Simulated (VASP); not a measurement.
# Co (P6_3/mmc) in VASP: single point with PBEsol

Aim: the single point of Co with PBEsol.

Program: VASP 6.6.1. These are calculated values, not measurements. Logs are shortened: lines on timing, memory, paths and dates and some standing lists are left out, and cuts for length are marked.

## (1) The cell of the first run

The structure is hexagonal, space group P6_3/mmc (No. 194). Conventional cell: a = 2.443 Å, b = 2.443 Å, c = 3.990 Å, α = 90.00°, β = 90.00°, γ = 120.00°. Co (site symmetry -6m2) has 12 Co at 2.44 Å within 3.2 Å.

## (2) Single point, PBEsol, collinear spin, ferromagnetic start

Input file INCAR:

```
SYSTEM = Co
PREC = Accurate
ENCUT = 520
EDIFF = 1E-6
ISMEAR = 0
SIGMA = 0.1
LREAL = .False.
LASPH = .True.
NELM = 150
ALGO = Normal
ISIF = 2
LWAVE = .False.
LCHARG = .False.
ISPIN = 2
MAGMOM = 3 3
LORBIT = 11
LMAXMIX = 4
GGA = PS
NBANDS = 20
```

Input file KPOINTS:

```
regular mesh
0
Gamma
  12 12 4
  0 0 0
```

Input file POSCAR:

```
Co
1.0
    2.4432292639      0.0000000000      0.0000000000
   -1.2216146320      2.1158986098      0.0000000000
    0.0000000000      0.0000000000      3.9901792929
Co
2
Direct
    0.3333333333      0.6666666667      0.2500000000
    0.6666666667      0.3333333333      0.7500000000
```

Potentials or basis: VASP PAW PBE potentials, release 64 (Co).

The run is started by

```bash
> cat potpaw_PBE.64/Co/POTCAR > POTCAR
> mpirun -np 1 vasp_std > vasp.out
```

OUTCAR:

```text
SYSTEM = Co
   PREC = Accurate
   ENCUT = 520
   EDIFF = 1E-6
   ISMEAR = 0
   LREAL = .False.
   LASPH = .True.
   NELM = 150
   ISIF = 2
   ISPIN = 2
   LORBIT = 11
   GGA = PS

 ion  position               nearest neighbor table
   1  0.333  0.667  0.250-   2 2.44   2 2.44   2 2.44   2 2.44   2 2.44   2 2.44
   2  0.667  0.333  0.750-   1 2.44   1 2.44   1 2.44   1 2.44   1 2.44   1 2.44

  LATTYP: Found a hexagonal cell.
 ALAT       =     2.4432292639
 C/A-ratio  =     1.6331579487

  Lattice vectors:

 A1 = (   2.4432292639,   0.0000000000,   0.0000000000)
 A2 = (  -1.2216146320,   2.1158986098,   0.0000000000)
 A3 = (   0.0000000000,   0.0000000000,   3.9901792929)

Analysis of symmetry for initial positions (statically):
=====================================================================
 Subroutine PRICEL returns:
 Original cell was already a primitive cell.

 Routine SETGRP: Setting up the symmetry group for a
 hexagonal supercell.

 Subroutine GETGRP returns: Found 24 space group operations
 (whereof 12 operations were pure point group operations)
 out of a pool of 24 trial point group operations.

The static configuration has the point symmetry D_3d.
 The point group associated with its full space group is D_6h.

Analysis of symmetry for dynamics (positions and initial velocities):
=====================================================================
 Subroutine PRICEL returns:
 Original cell was already a primitive cell.

 Routine SETGRP: Setting up the symmetry group for a
 hexagonal supercell.

 Subroutine GETGRP returns: Found 24 space group operations
 (whereof 12 operations were pure point group operations)
 out of a pool of 24 trial point group operations.

The dynamic configuration has the point symmetry D_3d.
 The point group associated with its full space group is D_6h.

Analysis of structural, dynamic, and magnetic symmetry:
=====================================================================
 Subroutine PRICEL returns:
 Original cell was already a primitive cell.

 Routine SETGRP: Setting up the symmetry group for a
 hexagonal supercell.

 Subroutine GETGRP returns: Found 24 space group operations
 (whereof 12 operations were pure point group operations)
 out of a pool of 24 trial point group operations.

The overall configuration has the point symmetry D_3d.
 The point group associated with its full space group is D_6h.

 Subroutine INISYM returns: Found 24 space group operations
 (whereof 12 operations are pure point group operations),
 and found     1 'primitive' translations

----------------------------------------------------------------------------------------

                                     Primitive cell

  volume of cell :      20.6277

  direct lattice vectors                    reciprocal lattice vectors
     2.443229264  0.000000000  0.000000000     0.409294377  0.236306219  0.000000000
    -1.221614632  2.115898610  0.000000000     0.000000000  0.472612438  0.000000000
     0.000000000  0.000000000  3.990179293     0.000000000  0.000000000  0.250615305

  length of vectors
     2.443229264  2.443229264  3.990179293     0.472612438  0.472612438  0.250615305

  position of ions in fractional coordinates (direct lattice)
     0.333333333  0.666666667  0.250000000
     0.666666667  0.333333333  0.750000000

  ion indices of the primitive-cell ions
   primitive index   ion index
                 1           1
                 2           2

----------------------------------------------------------------------------------------

 KPOINTS: regular mesh

Automatic generation of k-mesh.
 Grid dimensions read from file:
 generate k-points for:   12   12    4

 Generating k-lattice:

  Cartesian coordinates                     Fractional coordinates (reciprocal lattice)
     0.034107865  0.019692185  0.000000000     0.083333333  0.000000000  0.000000000
     0.000000000  0.039384370  0.000000000     0.000000000  0.083333333  0.000000000
     0.000000000  0.000000000  0.062653826     0.000000000  0.000000000  0.250000000

  Length of vectors
     0.039384370  0.039384370  0.062653826

  Shift w.r.t. Gamma in fractional coordinates (k-lattice)
     0.000000000  0.000000000  0.000000000

 Subroutine IBZKPT returns following result:
 ===========================================

 Found     57 irreducible k-points:

 Following reciprocal coordinates:
            Coordinates               Weight
  0.000000  0.000000  0.000000      1.000000
  0.083333  0.000000  0.000000      6.000000
  0.166667 -0.000000  0.000000      6.000000
  0.250000  0.000000  0.000000      6.000000
  0.333333 -0.000000  0.000000      6.000000
  0.416667  0.000000  0.000000      6.000000
[... 16 lines left out ...]
  0.250000  0.000000  0.250000     12.000000
  0.333333 -0.000000  0.250000     12.000000
 [... further k-points ...]
   k-points           NKPTS =     57   k-points in BZ     NKDIM =     57   number of bands    NBANDS=     20
   number of dos      NEDOS =    301   number of ions     NIONS =      2
   total plane-waves  NPLWV =   9720
   dimension x,y,z NGX =    18 NGY =   18 NGZ =   30
   dimension x,y,z NGXF=    36 NGYF=   36 NGZF=   60
   ions per type =               2
   NGX,Y,Z   is equivalent  to a cutoff of  12.25, 12.25, 12.50 a.u.
   NGXF,Y,Z  is equivalent  to a cutoff of  24.50, 24.50, 25.00 a.u.
 SYSTEM =  Co
   PREC   = accura    normal or accurate (medium, high low for compatibility)
   ISTART =      0    job   : 0-new  1-cont  2-samecut
   ICHARG =      2    charge: 1-file 2-atom 10-const
   ISPIN  =      2    spin polarized calculation?
   LNONCOLLINEAR =      F non collinear calculations
   LSORBIT =      F    spin-orbit coupling
   LASPH  =      T    aspherical Exc in radial PAW
   ENCUT  =  520.0 eV  38.22 Ry    6.18 a.u.   4.54  4.54  7.42*2*pi/ulx,y,z
   NELM   =    150;   NELMIN=  2; NELMDL= -5     # of ELM steps
   EDIFF  = 0.1E-05   stopping-criterion for ELM
   LREAL  =      F    real-space projection
   EDIFFG = 0.1E-04   stopping-criterion for IOM
   NSW    =      0    number of steps for IOM
   IBRION =     -1    ionic relax: 0-MD 1-quasi-New 2-CG
   NFREE  =      0    steps in history (QN), initial steepest desc. (CG)
   ISIF   =      2    stress and relaxation
   ISYM   =      2    0-nonsym 1-usesym 2-fastsym
   POTIM  = 0.5000    time-step for ionic-motion
   TEBEG  =    0.0;   TEEND  =   0.0 temperature during run
   PSTRESS=    0.0 pullay stress
   NELECT =      18.0000    total number of electrons
   NUPDOWN=      -1.0000    fix difference up-down
   EMIN   =  10.00;   EMAX   =-10.00  energy-range for DOS
   EFERMI =   0.00;   METHOD = LEGACY
   ISMEAR =     0;   SIGMA  =   0.10  broadening in eV -4-tet -1-fermi 0-gaus
   EFERMI_NEDOS =   21; number of points for ismear=-14 and -15
   IALGO  =     38    algorithm
   IMIX   =      4    mixing-type and parameters
     AMIX     =   0.40;   BMIX     =  1.00
     AMIX_MAG =   1.60;   BMIX_MAG =  1.00
  volume/ion in A,a.u.               =      10.31        69.60
  Fermi-wavevector in a.u.,A,eV,Ry     =   1.564403  2.956292 33.298289  2.447355
  Thomas-Fermi vector in A             =   2.667032
   LORBIT       =     11    0 simple, 1 ext, 2 COOP (PROOUT), +10 PAW based schemes
   GGA     = PS    functional components
   LHFCALC =     F    Hartree Fock is set to
   AEXX    =    0.0000 exact exchange contribution
   IVDW    =     0    specifies the selected vdW correction
   LEPSILON=     F    determine dielectric tensor
   LRPA    =     F    only Hartree local field effects (RPA)
 spin polarized calculation
 Gauss-broadening in eV      SIGMA  =   0.10
  energy-cutoff  :      520.00
  volume of cell :       20.63
 maximum number of plane-waves:       574
   NGX =  9   NGY =  9   NGZ = 15

 number of electron      17.9999971 magnetization       3.1159309

 Free energy of the ion-electron system (eV)
  ---------------------------------------------------
  ext. energy  EPLUGINS =         0.00000000
  ---------------------------------------------------
  free energy    TOTEN  =       -15.46474620 eV

  energy without entropy =      -15.45518218  energy(sigma->0) =      -15.45996419

 E-fermi :  10.7835     XC(G=0): -13.8823

 val. band max:       10.7764362683   @ k =   0.3333   0.0833   0.0000
 cond. band min:      10.7877066410   @ k =   0.1667   0.1667   0.5000
 fundamental gap:      0.0112703727
 Fermi energy:        10.7834714235

 spin component 1

 k-point     1 :       0.0000    0.0000    0.0000
  band No.  band energies     occupation
      1       1.5299      1.00000
      2       5.4014      1.00000
      3       8.0791      1.00000
      4       8.1688      1.00000
      5       8.1688      1.00000
      6       8.4988      1.00000
[... 12 lines left out ...]
     19      37.7315      0.00000
     20      37.7315      0.00000
[... 507 lines left out ...]
 k-point    24 :       0.3333   -0.0000    0.2500
  band No.  band energies     occupation
      1       5.0212      1.00000
      2       6.1680      1.00000
      3       6.6518      1.00000
      4       7.3375      1.00000
      5       8.2033      1.00000
      6       8.4374      1.00000
[... 12 lines left out ...]
     19      34.7292      0.00000
     20      35.0154      0.00000

 [... further k-points ...]

 spin component 2

 k-point     1 :       0.0000    0.0000    0.0000
  band No.  band energies     occupation
      1       1.5975      1.00000
      2       6.3265      1.00000
      3       9.6468      1.00000
      4       9.7300      1.00000
      5       9.7300      1.00000
      6      10.1108      1.00000
[... 12 lines left out ...]
     19      38.0738      0.00000
     20      38.0738      0.00000
[... 507 lines left out ...]
 k-point    24 :       0.3333   -0.0000    0.2500
  band No.  band energies     occupation
      1       5.4173      1.00000
      2       7.1420      1.00000
      3       7.8411      1.00000
      4       8.6588      1.00000
      5       9.5451      1.00000
      6      10.0527      1.00000
[... 12 lines left out ...]
     19      35.0973      0.00000
     20      35.3992      0.00000

 [... further k-points ...]

------------------------ aborting loop because EDIFF is reached ----------------------------------------

  FORCE on cell =-STRESS in cart. coord.  units (eV):
  Direction    XX          YY          ZZ          XY          YZ          ZX
  --------------------------------------------------------------------------------------
  -------------------------------------------------------------------------------------
  Total        0.2271578      0.2271578     -0.3288582     -0.0000000      0.0000000      0.0000000
  in kB       17.6435782     17.6435782    -25.5427595     -0.0000000      0.0000000      0.0000000
  external PRESSURE =       3.2481323 kB  Pullay stress =       0.0000000 kB

 VOLUME and BASIS-vectors are now :
 -----------------------------------------------------------------------------
  energy-cutoff  :      520.00
  volume of cell :       20.63
      direct lattice vectors                 reciprocal lattice vectors
     2.443229264  0.000000000  0.000000000     0.409294377  0.236306219  0.000000000
    -1.221614632  2.115898610  0.000000000     0.000000000  0.472612438  0.000000000
     0.000000000  0.000000000  3.990179293     0.000000000  0.000000000  0.250615305

 POSITION                                       TOTAL-FORCE (eV/Angst)
 -----------------------------------------------------------------------------------
     -0.00000      1.41060      0.99754        -0.000000      0.000000      0.000000
      1.22161      0.70530      2.99263         0.000000     -0.000000      0.000000
 -----------------------------------------------------------------------------------
    total drift:                               -0.000000      0.000000     -0.000000

  FREE ENERGIE OF THE ION-ELECTRON SYSTEM (eV)
  ---------------------------------------------------
  free  energy   TOTEN  =       -15.4647461992 eV

  energy  without entropy=      -15.4551821827  energy(sigma->0) =      -15.45996419

 total charge

# of ion       s       p       d       tot
------------------------------------------
    1        0.510   0.572   7.292   8.374
    2        0.510   0.572   7.292   8.374
--------------------------------------------------
tot          1.021   1.144  14.583  16.748

 magnetization (x)

# of ion       s       p       d       tot
------------------------------------------
    1       -0.015  -0.051   1.631   1.564
    2       -0.015  -0.051   1.631   1.564
--------------------------------------------------
tot         -0.031  -0.102   3.261   3.128
```

Run time: 21 s. Hardware: 1 thread of Intel Xeon 6975P-C (Granite Rapids), shared host; peak memory 0.15 GiB.

Results:

```
Free energy                                           : -15.4647 eV
Pressure                                              : 0.3 GPa
Net moment                                            : 3.12 μB per cell
Site moments                                          : Co +1.56 μB
Valence electrons inside the program's atomic spheres : Co 8.37
```

Levels at points of the mesh, in eV from the Fermi level:
Spin up:
```csv
k point,band 7,band 8,band 9,band 10,band 11,band 12,band 13,band 14
"(0.00, 0.00, 0.00)",-2.28,-1.86,-1.86,-0.70,-0.70,-0.26,6.67,22.50
"(0.50, 0.00, 0.00)",-2.22,-0.53,-0.48,-0.37,1.49,3.62,10.00,10.72
"(0.00, 0.00, 0.50)",-2.68,-2.68,-1.04,-1.04,-1.04,-1.04,15.33,15.33
"(0.50, 0.00, 0.50)",-0.99,-0.99,-0.44,-0.44,1.68,1.68,7.75,7.75
```
Spin down:
| k point | band 3 | band 4 | band 5 | band 6 | band 7 | band 8 | band 9 | band 10 | band 11 | band 12 |
| --- | --- | --- | --- | --- | --- | --- | --- | --- | --- | --- |
| (0.00, 0.00, 0.00) | -1.14 | -1.05 | -1.05 | -0.67 | -0.67 | -0.23 | -0.17 | -0.17 | 1.10 | 1.10 |
| (0.50, 0.00, 0.00) | -3.50 | -1.88 | -1.18 | -1.15 | -0.71 | 1.27 | 1.37 | 1.44 | 2.71 | 4.59 |
| (0.00, 0.00, 0.50) | -1.70 | -1.70 | -1.11 | -1.11 | -1.11 | -1.11 | 0.74 | 0.74 | 0.74 | 0.74 |
| (0.50, 0.00, 0.50) | -2.58 | -2.58 | -0.07 | -0.07 | 0.28 | 0.28 | 1.37 | 1.37 | 2.34 | 2.34 |

Caveat: the k points lie up to 0.39 Å⁻¹ apart; the PAW data sets were made with another functional, which shifts forces and pressure a little.
